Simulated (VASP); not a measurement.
The system is MgZn4O.

```
CELL_PARAMETERS angstrom
-2.73289 2.73289 3.28580
2.73289 -2.73289 3.28580
2.73289 2.73289 -3.28580
ATOMIC_POSITIONS crystal
Mg 0.50000 0.50000 0.00000
Zn 0.75000 0.25000 0.50000
Zn 0.49885 0.99885 0.50000
Zn 0.00115 0.50115 0.50000
Zn 0.25000 0.75000 0.50000
O 0.00000 0.00000 0.00000
```

The cell was generated, and may not be a known phase.

- Program: VASP 6.6.1
- Task: relaxation of cell and atoms
- Functional: PBE
- Potentials or basis: VASP PAW PBE potentials, release 64 (Mg_sv, Zn, O)
- Cutoff: 840 eV
- k mesh: 4 × 4 × 4
- Occupations: gaussian, width 0.2 eV
- Spin: no spin polarisation

At the start: pressure 83.6 GPa; volume 16.36 Å³/atom.

Task: Where does the relaxation end?

Result: Over 9 steps the energy falls by 3661.9 meV/atom and the volume is 19.49 Å³/atom (+19.2 %); space group I4/mmm (No. 139, to 0.1 Å) before and after.

The path:
```tsv
step	energy change (eV)	largest force (eV/Å)	pressure (GPa)	volume (Å³)
1	0.0000	1.4719	83.63	98.16
2	-1.8834	0.1511	-37.53	214.76
3	-20.6778	0.1975	-8.63	155.77
4	-21.0439	0.2955	-7.28	151.22
5	-21.4107	0.6263	-3.56	140.78
6	-21.4103	0.5939	-3.92	141.62
7	-21.7296	0.3415	-3.17	132.30
8	-21.9593	0.0438	-0.97	120.75
9	-21.9712	0.0463	0.19	116.97
```

Final structure:
```
Mg Zn O
1.0
    -2.46055    2.46055    4.82995
     2.46055   -2.46055    4.82995
     2.46055    2.46055   -4.82995
Mg Zn O
1 4 1
Direct
  0.50000 0.50000 0.00000
  0.75000 0.25000 0.50000
  0.49942 0.99942 0.50000
  0.00058 0.50058 0.50000
  0.25000 0.75000 0.50000
  0.00000 0.00000 0.00000
```

Caveat: the k points lie up to 0.36 Å⁻¹ apart in the final cell, too coarse for converged energies and pressures of a metal; the volume moved by over 15 % at a fixed basis, so the end points are rough; the relaxation stopped at a loose force limit of 0.08 eV/Å, so its end isn't a converged minimum.

The PBE cell relaxation behind this (6 atoms in its input) took 27 min (wall time) on one MPI rank of AMD EPYC 7R43 (Zen 3). Command: `mpirun -np 1 vasp_std > vasp.out`. The host was shared with other jobs.
